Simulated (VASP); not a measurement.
# RuW2 (P4/mmm) in VASP: single point with PBE

Aim: the single point of RuW2 with PBE.

All numbers are computed with VASP 6.6.1; they aren't measurements. Logs are shortened: lines on timing, memory, paths and dates and some standing lists are left out, and cuts for length are marked.

## Step 1: The cell of the first run

Symmetry: P4/mmm, No. 123, tetragonal system. The conventional cell has a = 2.793 Å, b = 2.793 Å, c = 6.301 Å, α = 90.00°, β = 90.00°, γ = 90.00°. Ru (site symmetry 4/mmm) has 8 W at 2.72 Å and 4 Ru at 2.79 Å within 3.6 Å. W (site symmetry 4mm) has 5 W at 2.55 to 2.79 Å and 4 Ru at 2.72 Å within 3.4 Å.

The cell was generated, and may not be a known phase.

## Step 2: Single point, PBE

File INCAR:

```
SYSTEM = RuW2
PREC = Accurate
ENCUT = 500
EDIFF = 1E-6
ISMEAR = 0
SIGMA = 0.2
LREAL = .FALSE.
LASPH = .TRUE.
NELM = 120
ALGO = Normal
ISIF = 2
LWAVE = .FALSE.
LCHARG = .FALSE.
GGA = PE
NBANDS = 28
GGA_COMPAT = .FALSE.
```

File KPOINTS:

```
Automatic mesh
0
G
  7 7 4
  0 0 0
```

File POSCAR:

```
RuW2
1.0
    2.7929088658      0.0000000000      0.0000000000
    0.0000000000      2.7929088658      0.0000000000
    0.0000000000      0.0000000000      6.3008836868
Ru W
1 2
Direct
    0.0000000000      0.0000000000      0.0000000000
    0.5000000000      0.5000000000      0.2976792076
    0.5000000000      0.5000000000      0.7023207924
```

Potentials or basis: VASP PAW PBE potentials, release 64 (Ru_pv, W_sv).

Launch:

```sh
$ cat potpaw_PBE.64/Ru_pv/POTCAR potpaw_PBE.64/W_sv/POTCAR > POTCAR
$ mpirun -np 1 vasp_std > vasp.out
```

OUTCAR:

```text
SYSTEM = RuW2
   PREC = Accurate
   ENCUT = 500
   EDIFF = 1E-6
   ISMEAR = 0
   LREAL = .FALSE.
   LASPH = .TRUE.
   NELM = 120
   ISIF = 2
   GGA = PE

 ion  position               nearest neighbor table
   1  0.000  0.000  0.000-   2 2.72   3 2.72   2 2.72   3 2.72   2 2.72   3 2.72   2 2.72   3 2.72

   2  0.500  0.500  0.298-   3 2.55   1 2.72   1 2.72   1 2.72   1 2.72
   3  0.500  0.500  0.702-   2 2.55   1 2.72   1 2.72   1 2.72   1 2.72

  LATTYP: Found a simple tetragonal cell.
 ALAT       =     2.7929088658
 C/A-ratio  =     2.2560291043

  Lattice vectors:

 A1 = (   2.7929088658,   0.0000000000,   0.0000000000)
 A2 = (   0.0000000000,   2.7929088658,   0.0000000000)
 A3 = (   0.0000000000,   0.0000000000,   6.3008836868)

Analysis of symmetry for initial positions (statically):
=====================================================================
 Subroutine PRICEL returns:
 Original cell was already a primitive cell.

 Routine SETGRP: Setting up the symmetry group for a
 simple tetragonal supercell.

 Subroutine GETGRP returns: Found 16 space group operations
 (whereof 16 operations were pure point group operations)
 out of a pool of 16 trial point group operations.

The static configuration has the point symmetry D_4h.

Analysis of symmetry for dynamics (positions and initial velocities):
=====================================================================
 Subroutine PRICEL returns:
 Original cell was already a primitive cell.

 Routine SETGRP: Setting up the symmetry group for a
 simple tetragonal supercell.

 Subroutine GETGRP returns: Found 16 space group operations
 (whereof 16 operations were pure point group operations)
 out of a pool of 16 trial point group operations.

The dynamic configuration has the point symmetry D_4h.

 Subroutine INISYM returns: Found 16 space group operations
 (whereof 16 operations are pure point group operations),
 and found     1 'primitive' translations

----------------------------------------------------------------------------------------

                                     Primitive cell

  volume of cell :      49.1490

  direct lattice vectors                    reciprocal lattice vectors
     2.792908866  0.000000000  0.000000000     0.358049635  0.000000000  0.000000000
     0.000000000  2.792908866  0.000000000     0.000000000  0.358049635  0.000000000
[... 85 lines left out ...]
   ENCUT  =  500.0 eV  36.75 Ry    6.06 a.u.   5.09  5.09 11.49*2*pi/ulx,y,z
   NELM   =    120;   NELMIN=  2; NELMDL= -5     # of ELM steps
   EDIFF  = 0.1E-05   stopping-criterion for ELM
   LREAL  =      F    real-space projection
   EDIFFG = 0.1E-04   stopping-criterion for IOM
   NSW    =      0    number of steps for IOM
   IBRION =     -1    ionic relax: 0-MD 1-quasi-New 2-CG
   NFREE  =      0    steps in history (QN), initial steepest desc. (CG)
   ISIF   =      2    stress and relaxation
   ISYM   =      2    0-nonsym 1-usesym 2-fastsym
   POTIM  = 0.5000    time-step for ionic-motion
   TEBEG  =    0.0;   TEEND  =   0.0 temperature during run
   PSTRESS=    0.0 pullay stress
   NELECT =      42.0000    total number of electrons
   NUPDOWN=      -1.0000    fix difference up-down
   EMIN   =  10.00;   EMAX   =-10.00  energy-range for DOS
   EFERMI =   0.00;   METHOD = LEGACY
   ISMEAR =     0;   SIGMA  =   0.20  broadening in eV -4-tet -1-fermi 0-gaus
   EFERMI_NEDOS =   21; number of points for ismear=-14 and -15
   IALGO  =     38    algorithm
   IMIX   =      4    mixing-type and parameters
     AMIX     =   0.40;   BMIX     =  1.00
     AMIX_MAG =   1.60;   BMIX_MAG =  1.00
  volume/ion in A,a.u.               =      16.38       110.56
  Fermi-wavevector in a.u.,A,eV,Ry     =   1.553530  2.935746 32.837048  2.413455
  Thomas-Fermi vector in A             =   2.657747
   LORBIT       =      0    0 simple, 1 ext, 2 COOP (PROOUT), +10 PAW based schemes
   GGA     = PE    functional components
   LHFCALC =     F    Hartree Fock is set to
   AEXX    =    0.0000 exact exchange contribution
   IVDW    =     0    specifies the selected vdW correction
   LEPSILON=     F    determine dielectric tensor
   LRPA    =     F    only Hartree local field effects (RPA)
 non-spin polarized calculation
 Gauss-broadening in eV      SIGMA  =   0.20
  energy-cutoff  :      500.00
  volume of cell :       49.15
 maximum number of plane-waves:      1264
   NGX = 11   NGY = 11   NGZ = 23

 number of electron      41.9999990 magnetization

 Free energy of the ion-electron system (eV)
  ---------------------------------------------------
  ext. energy  EPLUGINS =         0.00000000
  ---------------------------------------------------
  free energy    TOTEN  =       -33.52938490 eV

  energy without entropy =      -33.46988133  energy(sigma->0) =      -33.49963312

 E-fermi :  10.2720     XC(G=0): -13.2128

 val. band max:       10.2641806787   @ k =   0.2857   0.1429   0.0000
 cond. band min:      10.2829585143   @ k =   0.2857   0.2857   0.2500
 fundamental gap:      0.0187778356
 Fermi energy:        10.2720447699

 k-point     1 :       0.0000    0.0000    0.0000
  band No.  band energies     occupation
      1     -63.4906      2.00000
      2     -63.4210      2.00000
      3     -32.3827      2.00000
      4     -32.0039      2.00000
      5     -32.0039      2.00000
      6     -28.0982      2.00000
[... 733 lines left out ...]
     27      14.2706      0.00000
     28      15.0433      0.00000

 [... further k-points ...]

------------------------ aborting loop because EDIFF is reached ----------------------------------------

  FORCE on cell =-STRESS in cart. coord.  units (eV):
  Direction    XX          YY          ZZ          XY          YZ          ZX
  --------------------------------------------------------------------------------------
  -------------------------------------------------------------------------------------
  Total        0.0875441      0.0875441      0.2541568      0.0000000      0.0000000     -0.0000000
  in kB        2.8537915      2.8537915      8.2850920      0.0000000      0.0000000     -0.0000000
  external PRESSURE =       4.6642250 kB  Pullay stress =       0.0000000 kB

 VOLUME and BASIS-vectors are now :
 -----------------------------------------------------------------------------
  energy-cutoff  :      500.00
  volume of cell :       49.15
      direct lattice vectors                 reciprocal lattice vectors
     2.792908866  0.000000000  0.000000000     0.358049635  0.000000000  0.000000000
     0.000000000  2.792908866  0.000000000     0.000000000  0.358049635  0.000000000
     0.000000000  0.000000000  6.300883687     0.000000000  0.000000000  0.158707897

 POSITION                                       TOTAL-FORCE (eV/Angst)
 -----------------------------------------------------------------------------------
      0.00000      0.00000      0.00000         0.000000     -0.000000      0.000000
      1.39645      1.39645      1.87564        -0.000000      0.000000     -0.018845
      1.39645      1.39645      4.42524         0.000000     -0.000000      0.018845
 -----------------------------------------------------------------------------------
    total drift:                               -0.000000      0.000000      0.000000

  FREE ENERGIE OF THE ION-ELECTRON SYSTEM (eV)
  ---------------------------------------------------
  free  energy   TOTEN  =       -33.5293848991 eV

  energy  without entropy=      -33.4698813316  energy(sigma->0) =      -33.49963312
```

OSZICAR:

```text
N       E                     dE             d eps       ncg     rms          rms(c)
DAV:   1     0.494703813230E+03    0.49470E+03   -0.24261E+04  1680   0.165E+03
DAV:   2    -0.143278321807E+02   -0.50903E+03   -0.49876E+03  1784   0.525E+02
DAV:   3    -0.348064055185E+02   -0.20479E+02   -0.19716E+02  1936   0.104E+02
DAV:   4    -0.352244288721E+02   -0.41802E+00   -0.41554E+00  1912   0.143E+01
DAV:   5    -0.352318581088E+02   -0.74292E-02   -0.74284E-02  1868   0.193E+00    0.278E+01
DAV:   6    -0.338209897755E+02    0.14109E+01   -0.29514E+00  1824   0.130E+01    0.107E+01
DAV:   7    -0.339832423533E+02   -0.16225E+00   -0.37119E+00  1840   0.131E+01    0.488E+00
DAV:   8    -0.335347470951E+02    0.44850E+00   -0.13804E+00  1944   0.803E+00    0.987E-01
DAV:   9    -0.335306137370E+02    0.41334E-02   -0.46755E-02  1820   0.129E+00    0.497E-01
DAV:  10    -0.335294829487E+02    0.11308E-02   -0.32415E-03  1864   0.431E-01    0.180E-01
DAV:  11    -0.335294085425E+02    0.74406E-04   -0.60365E-04  1800   0.188E-01    0.414E-02
DAV:  12    -0.335293865047E+02    0.22038E-04   -0.12575E-04  1876   0.918E-02    0.467E-02
DAV:  13    -0.335293847786E+02    0.17262E-05   -0.55599E-06  1628   0.162E-02    0.465E-03
DAV:  14    -0.335293848991E+02   -0.12053E-06   -0.81302E-07   916   0.741E-03
   1 F= -.33529385E+02 E0= -.33499633E+02  d E =-.595036E-01
```

Wall time 33 s (1 thread of Intel Xeon 8481C, shared host); peak memory 0.17 GiB.

What came out:

```yaml
Free_energy: -33.5294 eV
Pressure: 0.5 GPa
Largest_force: 0.019 eV/Å
Band_gap_on_the_k_mesh: zero (bands 21 and 22 overlap by 1.70 eV)
```

Forces in eV/Å, atoms in the order of the input:
```
Ru   0.000  0.000  0.000
W    0.000  0.000 -0.019
W    0.000  0.000  0.019
```

Levels at points of the mesh, in eV from the Fermi level:
```csv
k point,band 18,band 19,band 20,band 21,band 22,band 23,band 24,band 25
"(0.00, 0.00, 0.00)",-1.54,-1.34,-1.34,0.14,0.42,0.94,0.94,2.56
"(0.00, 0.00, 0.50)",-1.61,-1.61,-1.47,0.43,1.18,2.47,2.47,2.83
```

Caveat: spin-orbit coupling is left out, which moves the levels of the heavy elements.
